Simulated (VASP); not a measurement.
BaF2, 3 atoms in the cell. It takes space group Fm-3m (No. 225, cubic). The conventional cell has a = 6.138 Å, b = 6.138 Å, c = 6.138 Å, α = 90.00°, β = 90.00°, γ = 90.00°. Ba (site symmetry m-3m) has 8 F at 2.66 Å within 3.5 Å. Within 3.5 Å of F (site symmetry -43m) lie 4 Ba at 2.66 Å and 6 F at 3.07 Å. 

| Item | Value |
| --- | --- |
| Program | VASP 6.6.1 |
| Task | relaxation of cell and atoms |
| Functional | PBEsol |
| Potentials or basis | VASP PAW PBE potentials, release 64 (Ba_sv, F_h) |
| Cutoff | 1350 eV |
| k mesh | 6 × 6 × 6 |
| Occupations | gaussian, width 0.01 eV |
| Spin | no spin polarisation |
| Target pressure | 10 GPa |
| Dipole correction | no |
| Further INCAR settings | ALGO = Normal; EDIFF = 1e-07; IBRION = 2; EDIFFG = -0.002; NSW = 100; ISIF = 3 |

Potentials or basis: VASP PAW PBE potentials, release 64 (Ba_sv, F_h).

The run is started by

```sh
$ cat potpaw_PBE.64/Ba_sv/POTCAR potpaw_PBE.64/F_h/POTCAR > POTCAR
$ mpirun -np 1 vasp_std > vasp.out
```

Hardware: 1 thread of AMD EPYC 7R13 Processor (Zen 3), with other jobs on the host.

How long does it take, and how much memory?

It took 11 min on 1 thread of AMD EPYC 7R13 Processor (Zen 3), on a shared host, peak memory 0.45 GiB. Counts: scf iterations 86, k points 16, ion steps 9.
